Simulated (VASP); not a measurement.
# K3BaF5 (P-62m) in VASP: notebook

The runs below take K3BaF5 through relaxation of cell and atoms, single point, with PBE.

Program: VASP 6.6.1. These are calculated values, not measurements. Logs are shortened: lines on timing, memory, paths and dates and some standing lists are left out, and cuts for length are marked.

## (1) The cell of the first run

The structure is hexagonal, space group P-62m (No. 189). Conventional cell: a = 7.084 Å, b = 7.084 Å, c = 4.356 Å, α = 90.00°, β = 90.00°, γ = 120.00°. K (site symmetry m2m) has 1 Ba at 2.88 Å and 10 F at 3.06 to 3.34 Å and 4 K at 3.72 Å within 3.8 Å. Within 3.6 Å of Ba (site symmetry -62m) lie 6 F at 2.75 Å and 3 K at 2.88 Å. F (site symmetry m2m) has 2 Ba at 2.75 Å and 4 F at 2.77 to 2.90 Å and 6 K at 3.32 to 3.34 Å within 3.6 Å. F (site symmetry -6) has 3 F at 2.77 Å and 6 K at 3.06 Å within 3.6 Å.

The cell was generated, and may not be a known phase.

## (2) Relaxation of cell and atoms, PBE

The input, INCAR:

```
SYSTEM = K3BaF5
PREC = Accurate
ENCUT = 600
EDIFF = 1E-6
ISMEAR = 0
SIGMA = 0.1
LREAL = .FALSE.
LASPH = .TRUE.
NELM = 60
ALGO = Normal
ISIF = 3
LWAVE = .FALSE.
LCHARG = .FALSE.
GGA = PE
IBRION = 2
NSW = 90
EDIFFG = -0.04
```

The input, KPOINTS:

```
regular mesh
0
G
  3 3 4
  0 0 0
```

The input, POSCAR:

```
K3BaF5
1.0
    7.0840522000      0.0000000000      0.0000000000
   -3.5420261000      6.1349691600      0.0000000000
    0.0000000000      0.0000000000      4.3562247900
K Ba F
3 1 5
Direct
    0.5930799200      0.0000000000      0.5000000000
    0.4069200800      0.4069200800      0.5000000000
    0.0000000000      0.5930799200      0.5000000000
    0.0000000000      0.0000000000      0.5000000000
    0.2364990000      0.0000000000      0.0000000000
    0.0000000000      0.2364990000      0.0000000000
    0.6666666700      0.3333333300      0.0000000000
    0.3333333300      0.6666666700      0.0000000000
    0.7635010000      0.7635010000      0.0000000000
```

Potentials or basis: VASP PAW PBE potentials, release 64 (K_sv, Ba_sv, F).

Run with:

```bash
> cat potpaw_PBE.64/K_sv/POTCAR potpaw_PBE.64/Ba_sv/POTCAR potpaw_PBE.64/F/POTCAR > POTCAR
> mpirun -np 1 vasp_std > vasp.out
```

OUTCAR:

```text
SYSTEM = K3BaF5
   PREC = Accurate
   ENCUT = 600
   EDIFF = 1E-6
   ISMEAR = 0
   LREAL = .FALSE.
   LASPH = .TRUE.
   NELM = 60
   ISIF = 3
   GGA = PE
   IBRION = 2
   NSW = 90
   EDIFFG = -0.04

 ion  position               nearest neighbor table
   1  0.593  0.000  0.500-   4 2.88   3 3.72   2 3.72   2 3.72   3 3.72   4 4.20
   2  0.407  0.407  0.500-   4 2.88   1 3.72   1 3.72   3 3.72   3 3.72   4 4.20
   3  0.000  0.593  0.500-   4 2.88   1 3.72   1 3.72   2 3.72   2 3.72   4 4.20
   4  0.000  0.000  0.500-   6 2.75   9 2.75   6 2.75   9 2.75   5 2.75   5 2.75   2 2.88   3 2.88
                             1 2.88   3 4.20   2 4.20   1 4.20
   5  0.236  0.000  0.000-   4 2.75   4 2.75
   6  0.000  0.236  0.000-   4 2.75   4 2.75
   7  0.667  0.333  0.000-
   8  0.333  0.667  0.000-
   9  0.764  0.764  0.000-   4 2.75   4 2.75

  LATTYP: Found a hexagonal cell.
 ALAT       =     7.0840522000
 C/A-ratio  =     0.6149340331

  Lattice vectors:

 A1 = (   7.0840522000,   0.0000000000,   0.0000000000)
 A2 = (  -3.5420261000,   6.1349691600,   0.0000000000)
 A3 = (   0.0000000000,   0.0000000000,   4.3562247900)

Analysis of symmetry for initial positions (statically):
=====================================================================
 Subroutine PRICEL returns:
 Original cell was already a primitive cell.

 Routine SETGRP: Setting up the symmetry group for a
 hexagonal supercell.

 Subroutine GETGRP returns: Found 12 space group operations
 (whereof 12 operations were pure point group operations)
 out of a pool of 24 trial point group operations.

The static configuration has the point symmetry D_3h.

Analysis of symmetry for dynamics (positions and initial velocities):
=====================================================================
 Subroutine PRICEL returns:
 Original cell was already a primitive cell.

 Routine SETGRP: Setting up the symmetry group for a
 hexagonal supercell.

 Subroutine GETGRP returns: Found 12 space group operations
 (whereof 12 operations were pure point group operations)
 out of a pool of 24 trial point group operations.

The dynamic configuration has the point symmetry D_3h.

 Subroutine INISYM returns: Found 12 space group operations
 (whereof 12 operations are pure point group operations),
 and found     1 'primitive' translations

----------------------------------------------------------------------------------------

                                     Primitive cell

  volume of cell :     189.3235

  direct lattice vectors                    reciprocal lattice vectors
     7.084052200  0.000000000  0.000000000     0.141162144  0.081500002  0.000000000
    -3.542026100  6.134969160  0.000000000     0.000000000  0.163000004  0.000000000
     0.000000000  0.000000000  4.356224790     0.000000000  0.000000000  0.229556565

  length of vectors
     7.084052200  7.084052194  4.356224790     0.163000004  0.163000004  0.229556565

  position of ions in fractional coordinates (direct lattice)
     0.593079920  0.000000000  0.500000000
     0.406920080  0.406920080  0.500000000
     0.000000000  0.593079920  0.500000000
     0.000000000  0.000000000  0.500000000
     0.236499000  0.000000000  0.000000000
     0.000000000  0.236499000  0.000000000
     0.666666670  0.333333330  0.000000000
     0.333333330  0.666666670  0.000000000
     0.763501000  0.763501000  0.000000000

  ion indices of the primitive-cell ions
   primitive index   ion index
                 1           1
                 2           2
                 3           3
                 4           4
                 5           5
                 6           6
                 7           7
                 8           8
                 9           9

----------------------------------------------------------------------------------------

 KPOINTS: regular mesh

Automatic generation of k-mesh.
 Grid dimensions read from file:
 generate k-points for:    3    3    4

 Generating k-lattice:

  Cartesian coordinates                     Fractional coordinates (reciprocal lattice)
     0.047054048  0.027166667  0.000000000     0.333333333  0.000000000  0.000000000
     0.000000000  0.054333335  0.000000000     0.000000000  0.333333333  0.000000000
     0.000000000  0.000000000  0.057389141     0.000000000  0.000000000  0.250000000

  Length of vectors
     0.054333335  0.054333335  0.057389141

  Shift w.r.t. Gamma in fractional coordinates (k-lattice)
     0.000000000  0.000000000  0.000000000

 Subroutine IBZKPT returns following result:
 ===========================================

 Found      9 irreducible k-points:

 Following reciprocal coordinates:
            Coordinates               Weight
  0.000000  0.000000  0.000000      1.000000
  0.333333 -0.000000  0.000000      6.000000
  0.333333  0.333333  0.000000      2.000000
  0.000000  0.000000  0.250000      2.000000
  0.333333 -0.000000  0.250000     12.000000
  0.333333  0.333333  0.250000      4.000000
  0.000000  0.000000  0.500000      1.000000
  0.333333 -0.000000  0.500000      6.000000
  0.333333  0.333333  0.500000      2.000000
   k-points           NKPTS =      9   k-points in BZ     NKDIM =      9   number of bands    NBANDS=     43
   number of dos      NEDOS =    301   number of ions     NIONS =      9
   total plane-waves  NPLWV = 129600
   dimension x,y,z NGX =    60 NGY =   60 NGZ =   36
   dimension x,y,z NGXF=   120 NGYF=  120 NGZF=   72
   ions per type =               3   1   5
   NGX,Y,Z   is equivalent  to a cutoff of  14.08, 14.08, 13.74 a.u.
   NGXF,Y,Z  is equivalent  to a cutoff of  28.16, 28.16, 27.48 a.u.
 SYSTEM =  K3BaF5
   PREC   = accura    normal or accurate (medium, high low for compatibility)
   ISTART =      0    job   : 0-new  1-cont  2-samecut
   ICHARG =      2    charge: 1-file 2-atom 10-const
   ISPIN  =      1    spin polarized calculation?
   LNONCOLLINEAR =      F non collinear calculations
   LSORBIT =      F    spin-orbit coupling
   LASPH  =      T    aspherical Exc in radial PAW
   ENCUT  =  600.0 eV  44.10 Ry    6.64 a.u.  14.15 14.15  8.70*2*pi/ulx,y,z
   NELM   =     60;   NELMIN=  2; NELMDL= -5     # of ELM steps
   EDIFF  = 0.1E-05   stopping-criterion for ELM
   LREAL  =      F    real-space projection
   EDIFFG = -.4E-01   stopping-criterion for IOM
   NSW    =     90    number of steps for IOM
   IBRION =      2    ionic relax: 0-MD 1-quasi-New 2-CG
   NFREE  =      1    steps in history (QN), initial steepest desc. (CG)
   ISIF   =      3    stress and relaxation
   ISYM   =      2    0-nonsym 1-usesym 2-fastsym
   POTIM  = 0.5000    time-step for ionic-motion
   TEBEG  =    0.0;   TEEND  =   0.0 temperature during run
   PSTRESS=    0.0 pullay stress
   NELECT =      72.0000    total number of electrons
   NUPDOWN=      -1.0000    fix difference up-down
   EMIN   =  10.00;   EMAX   =-10.00  energy-range for DOS
   EFERMI =   0.00;   METHOD = LEGACY
   ISMEAR =     0;   SIGMA  =   0.10  broadening in eV -4-tet -1-fermi 0-gaus
   EFERMI_NEDOS =   21; number of points for ismear=-14 and -15
   IALGO  =     38    algorithm
   IMIX   =      4    mixing-type and parameters
     AMIX     =   0.40;   BMIX     =  1.00
     AMIX_MAG =   1.60;   BMIX_MAG =  1.00
  volume/ion in A,a.u.               =      21.04       141.96
  Fermi-wavevector in a.u.,A,eV,Ry     =   1.186090  2.241384 19.140794  1.406809
  Thomas-Fermi vector in A             =   2.322270
   LORBIT       =      0    0 simple, 1 ext, 2 COOP (PROOUT), +10 PAW based schemes
   GGA     = PE    functional components
   LHFCALC =     F    Hartree Fock is set to
   AEXX    =    0.0000 exact exchange contribution
   IVDW    =     0    specifies the selected vdW correction
   LEPSILON=     F    determine dielectric tensor
   LRPA    =     F    only Hartree local field effects (RPA)
 conjugate gradient relaxation of ions
 non-spin polarized calculation
 Gauss-broadening in eV      SIGMA  =   0.10
  energy-cutoff  :      600.00
  volume of cell :      189.32
 maximum number of plane-waves:      6360
 NGX is ok and might be reduce to    60

--------------------------------------- Ionic step        1  -------------------------------------------

 number of electron      71.9999990 magnetization

 Free energy of the ion-electron system (eV)
  ---------------------------------------------------
  ext. energy  EPLUGINS =         0.00000000
  ---------------------------------------------------
  free energy    TOTEN  =       -34.91177355 eV

  energy without entropy =      -34.91177355  energy(sigma->0) =      -34.91177355

------------------------ aborting loop because EDIFF is reached ----------------------------------------

  FORCE on cell =-STRESS in cart. coord.  units (eV):
  Direction    XX          YY          ZZ          XY          YZ          ZX
  --------------------------------------------------------------------------------------
  -------------------------------------------------------------------------------------
  Total       10.6902301     10.6902301    -27.7677794      0.0000000      0.0000000      0.0000000
  in kB       90.4676311     90.4676309   -234.9888813      0.0000000      0.0000000      0.0000000
  external PRESSURE =     -18.0178731 kB  Pullay stress =       0.0000000 kB
[... 110 lines left out ...]
  FREE ENERGIE OF THE ION-ELECTRON SYSTEM (eV)
  ---------------------------------------------------
  free  energy   TOTEN  =       -39.0186501727 eV

  energy  without entropy=      -39.0186501727  energy(sigma->0) =      -39.01865017

[... ionic steps 4 to 14 ...]

--------------------------------------- Ionic step       15  -------------------------------------------

 number of electron      72.0000021 magnetization

------------------------ aborting loop because EDIFF is reached ----------------------------------------

  FORCE on cell =-STRESS in cart. coord.  units (eV):
  Direction    XX          YY          ZZ          XY          YZ          ZX
  --------------------------------------------------------------------------------------
  -------------------------------------------------------------------------------------
  Total       -0.0367122     -0.0367122     -0.3944562      0.0000000      0.0000000      0.0000000
  in kB       -0.3005802     -0.3005802     -3.2296038      0.0000000      0.0000000      0.0000000
  external PRESSURE =      -1.2769214 kB  Pullay stress =       0.0000000 kB
[... 71 lines left out ...]
  energy  without entropy=      -40.1244119304  energy(sigma->0) =      -40.12441193

--------------------------------------- Ionic step       17  -------------------------------------------

 number of electron      72.0000018 magnetization

 Free energy of the ion-electron system (eV)
  ---------------------------------------------------
  ext. energy  EPLUGINS =         0.00000000
  ---------------------------------------------------
  free energy    TOTEN  =       -40.12489958 eV

  energy without entropy =      -40.12489958  energy(sigma->0) =      -40.12489958

 E-fermi :  -1.3160     XC(G=0):  -8.0017

 val. band max:       -1.7682979497   @ k =   0.0000   0.0000   0.0000
 cond. band min:       2.3916208506   @ k =   0.0000   0.0000   0.0000
 fundamental gap:      4.1599188004
 Fermi energy:        -1.3160441003

 k-point     1 :       0.0000    0.0000    0.0000
  band No.  band energies     occupation
      1     -29.3523      2.00000
      2     -29.3321      2.00000
      3     -29.3321      2.00000
      4     -26.9161      2.00000
      5     -22.3633      2.00000
      6     -22.3633      2.00000
[... 439 lines left out ...]
  FREE ENERGIE OF THE ION-ELECTRON SYSTEM (eV)
  ---------------------------------------------------
  free  energy   TOTEN  =       -40.1248995829 eV

  energy  without entropy=      -40.1248995829  energy(sigma->0) =      -40.12489958

 reached required accuracy - stopping structural energy minimisation
```

Run time: 10 min. Hardware: 1 thread of Intel Xeon 6975P-C (Granite Rapids), shared host; peak memory 0.41 GiB.

Results:

* Free energy: -40.1249 eV
* Relaxed volume: 21.68 Å³/atom
* Relaxed cell: a = 7.984 Å, b = 7.984 Å, c = 3.535 Å, α = 90.00°, β = 90.00°, γ = 120.00°
* Space group after relaxing (to 0.1 Å): P-62m (No. 189)
* Energy gained by relaxing: 579.2 meV/atom
* Ionic steps: 17
* Pressure after relaxing: 0.0 GPa
* Largest force after relaxing: 0.031 eV/Å
* Band gap on the k mesh: 4.16 eV

Forces in eV/Å, atoms in the order of the input:
```
K   -0.031  0.000  0.000
K    0.015  0.027  0.000
K    0.015 -0.027  0.000
Ba   0.000  0.000  0.000
F    0.014  0.000  0.000
F   -0.007  0.012  0.000
F    0.000  0.000  0.000
F    0.000  0.000  0.000
F   -0.007 -0.012  0.000
```

The path:
```
step  energy change (eV)  largest force (eV/Å)  pressure (GPa)  volume (Å³)
   1              0.0000                1.8769           -1.80       189.32
   2             -3.8371                1.0987            0.58       180.14
   3             -4.1069                0.9757            2.24       176.53
   4             -4.1118                0.9458            2.82       175.38
   5             -4.3750                0.8441            0.15       184.49
   6             -4.4391                0.7919           -1.48       191.86
   7             -4.6218                0.6968           -1.15       190.35
   8             -5.0131                0.4070            0.17       185.84
   9             -4.6903                0.9061            5.56       177.00
  10             -5.1053                0.2218            1.08       183.62
  11             -5.1207                0.0725            1.76       182.24
  12             -5.1682                0.4711           -0.31       194.89
  13             -5.1848                0.3125            0.32       190.48
  14             -5.2101                0.1069           -0.01       194.21
  15             -5.2123                0.0373           -0.13       195.69
  16             -5.2126                0.0478            0.19       194.71
  17             -5.2131                0.0307            0.05       195.14
```

Final structure:
```
CELL_PARAMETERS angstrom
7.98436 0.00000 0.00000
-3.99218 6.91466 0.00000
0.00000 0.00000 3.53454
ATOMIC_POSITIONS crystal
K 0.48805 0.00000 0.50000
K 0.51195 0.51195 0.50000
K 0.00000 0.48805 0.50000
Ba 0.00000 0.00000 0.50000
F 0.23200 0.00000 0.00000
F 0.00000 0.23200 0.00000
F 0.66667 0.33333 0.00000
F 0.33333 0.66667 0.00000
F 0.76800 0.76800 0.00000
```

Levels at points of the mesh, in eV from the valence-band top:
```
           k point  band 33  band 34  band 35  band 36  band 37  band 38  band 39  band 40
(0.00, 0.00, 0.00)    -0.19    -0.19    -0.11     0.00     4.16     5.94     5.94     5.99
(0.00, 0.00, 0.50)    -0.30    -0.30    -0.16    -0.16     6.44     6.44     6.44     7.22
```

Caveat: a cell axis changed by over 15 % at a fixed basis, so the end point is rough; spin-orbit coupling is left out, which moves the levels of the heavy elements.

## (3) Single point, PBE

This run uses another cell than the first one, of 21.90 Å³/atom.

The input, INCAR:

```
  PREC = Accurate
  ENCUT = 520
  EDIFF = 1E-6
  ISMEAR = 0
  SIGMA = 0.02
  LREAL = F
  LASPH = T
  NELM = 80
  ALGO = Normal
  ISIF = 2
  LWAVE = F
  LCHARG = F
  GGA = PE
  NBANDS = 46
```

The input, KPOINTS:

```
regular mesh
0
Gamma
  6 6 6
```

The input, POSCAR:

```
K3BaF5
1.0
    8.0380053995      0.0000000000      0.0000000000
   -4.0190026998      6.9611168717      0.0000000000
    0.0000000000      0.0000000000      3.5229237243
K Ba F
3 1 5
Direct
    0.4826351646      0.0000000000      0.5000000000
    0.5173648354      0.5173648354      0.5000000000
    0.0000000000      0.4826351646      0.5000000000
    0.0000000000      0.0000000000      0.5000000000
    0.2287410220      0.0000000000      0.0000000000
    0.0000000000      0.2287410220      0.0000000000
    0.6666666667      0.3333333333      0.0000000000
    0.3333333333      0.6666666667      0.0000000000
    0.7712589780      0.7712589780      0.0000000000
```

Potentials or basis: VASP PAW PBE potentials, release 64 (K_sv, Ba_sv, F).

Run with:

```bash
> cat potpaw_PBE.64/K_sv/POTCAR potpaw_PBE.64/Ba_sv/POTCAR potpaw_PBE.64/F/POTCAR > POTCAR
> mpirun -np 1 vasp_std > vasp.out
```

Run time: 2.3 min. Hardware: 1 thread of Intel Xeon 6975P-C (Granite Rapids), shared host; peak memory 0.43 GiB.

It converged, with:

```yaml
Free_energy: -40.1336 eV
Pressure: 0.4 GPa
Largest_force: 0.162 eV/Å
Band_gap_on_the_k_mesh: 4.15 eV
```

Forces in eV/Å, atoms in the order of the input:
```
K    0.009  0.000  0.000
K   -0.004 -0.008  0.000
K   -0.004  0.008  0.000
Ba   0.000  0.000  0.000
F    0.162  0.000  0.000
F   -0.081  0.141  0.000
F    0.000  0.000  0.000
F    0.000  0.000  0.000
F   -0.081 -0.141  0.000
```

Stress tensor (GPa, compression positive):
```
0.32 0.00 0.00
0.00 0.32 0.00
0.00 0.00 0.66
```

Levels at points of the mesh, in eV from the valence-band top:
```csv
k point,band 34,band 35,band 36,band 37,band 38,band 39
"(0.00, 0.00, 0.00)",-0.22,-0.10,0.00,4.15,5.95,5.95
"(0.50, 0.00, 0.00)",-0.21,-0.07,-0.03,4.86,5.66,5.99
"(0.00, 0.00, 0.50)",-0.32,-0.18,-0.18,6.46,6.48,6.48
"(0.50, 0.00, 0.50)",-0.25,-0.24,-0.19,6.58,6.61,7.08
```

Caveat: spin-orbit coupling is left out, which moves the levels of the heavy elements. A k mesh can miss the band edges.

(Part 1 of 2 ends here.)
